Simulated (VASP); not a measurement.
Write the native input for VASP 6.6.1 that does the following.

| Property | Result |
| --- | --- |
| Task | single point |
| Functional | LDA |
| Potentials or basis | VASP PAW LDA potentials, release 64 (Sb) |
| Cutoff | 500 eV |
| k mesh | 14 × 14 × 14 |
| Occupations | fermi-dirac, width 0.08 eV |
| Spin | no spin polarisation |
| Dipole correction | no |
| Further INCAR settings | ALGO = Normal; EDIFF = 1e-06; NBANDS = 8 |

The structure of Sb lies in POSCAR:

```
Sb
1.0
    0.0000000000      2.3428399224      2.3428399224
    2.3428399224      0.0000000000      2.3428399224
    2.3428399224      2.3428399224      0.0000000000
Sb
1
Direct
    0.0000000000      0.0000000000      0.0000000000
```

This isn't the form of Sb at room conditions, which is rhombohedral.

These files were run (other wordings do the same):

INCAR

```
SYSTEM = Sb
ALGO = Normal ; EDIFF = 1E-6
ENCUT = 500 ; GGA_COMPAT = .False.
ISIF = 2 ; ISMEAR = -1
LASPH = .True. ; LCHARG = .False.
LREAL = .False. ; LWAVE = .False.
NBANDS = 8 ; NELM = 120
PREC = Accurate ; SIGMA = 0.08
```

KPOINTS

```
k-points
0
Gamma
  14 14 14
  0 0 0
```

Potentials or basis: VASP PAW LDA potentials, release 64 (Sb).

Run with:

```console
$ cat potpaw_LDA.64/Sb/POTCAR > POTCAR
$ mpirun -np 1 vasp_std > vasp.out
```

Results of the run:

The pressure is 0.1 GPa and the band gap on the k mesh is zero (an odd number of electrons rules out a gap without spin polarisation).

Caveat: spin-orbit coupling is left out, which moves the levels of the heavy elements; an odd number of electrons without spin polarisation forces a metal; a magnetic or distorted state may lie lower.

It took 13 s on 1 thread of Intel Xeon 8481C, with other jobs on the host, peak memory 0.14 GiB.
